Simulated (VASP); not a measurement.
Wanted: the native input for a VASP 6.6.1 run.

```
Task                   : single point
Functional             : r2SCAN
Potentials or basis    : VASP PAW PBE potentials, release 64 (Ce, O)
Cutoff                 : 520 eV
k mesh                 : 11 × 11 × 11
Occupations            : fermi-dirac, width 0.1 eV
Spin                   : no spin polarisation
Dipole correction      : no
Further INCAR settings : ALGO = Normal; EDIFF = 1e-06; NBANDS = 19
```

The system is CeO2 (fluorite type).

```
CELL_PARAMETERS angstrom
0.00000 2.74135 2.74135
2.74135 0.00000 2.74135
2.74135 2.74135 0.00000
ATOMIC_POSITIONS crystal
Ce 0.00000 0.00000 0.00000
O 0.25000 0.25000 0.25000
O 0.75000 0.75000 0.75000
```

The input as run:

POSCAR

```
CeO2
1.0
    0.0000000000      2.7413512525      2.7413512525
    2.7413512525      0.0000000000      2.7413512525
    2.7413512525      2.7413512525      0.0000000000
Ce O
1 2
Direct
    0.0000000000      0.0000000000      0.0000000000
    0.2500000000      0.2500000000      0.2500000000
    0.7500000000      0.7500000000      0.7500000000
```

INCAR.step1

```
SYSTEM = CeO2
  ALGO = Normal
  EDIFF = 1E-4
  ENCUT = 520
  GGA = PE
  ISMEAR = -1
  LASPH = .True.
  LCHARG = .False.
  LREAL = .False.
  LWAVE = .True.
  NBANDS = 19
  NELM = 100
  PREC = Accurate
  SIGMA = 0.1
```

INCAR.step2

```
SYSTEM = CeO2
  ALGO = Normal
  EDIFF = 1E-6
  ENCUT = 520
  ISIF = 2
  ISMEAR = -1
  ISTART = 1
  LASPH = .True.
  LCHARG = .False.
  LMIXTAU = .True.
  LREAL = .False.
  LWAVE = .False.
  METAGGA = R2SCAN
  NBANDS = 19
  NELM = 100
  PREC = Accurate
  SIGMA = 0.1
```

KPOINTS

```
k-points
0
Gamma
  11 11 11
  0 0 0
```

Potentials or basis: VASP PAW PBE potentials, release 64 (Ce, O).

Command:

```sh
$ cat potpaw_PBE.64/Ce/POTCAR potpaw_PBE.64/O/POTCAR > POTCAR
$ cp INCAR.step1 INCAR
$ mpirun -np 1 vasp_std > vasp.out
$ cp INCAR.step2 INCAR
$ mpirun -np 1 vasp_std > vasp.out
```

Results of the run:

The pressure is -4.7 GPa and the band gap on the k mesh is 2.09 eV (least direct gap 2.17 eV).

Caveat: the cell stands under tension; the PAW data sets were made with another functional, which shifts forces and pressure a little; spin-orbit coupling is left out, which moves the levels of the heavy elements; an odd mesh through Γ misses points on the zone boundary, where band edges can lie.

Wall time 2.1 min on 1 thread of Intel(R) Xeon(R) 6975P-C (Granite Rapids), on a shared host, peak memory 0.21 GiB.
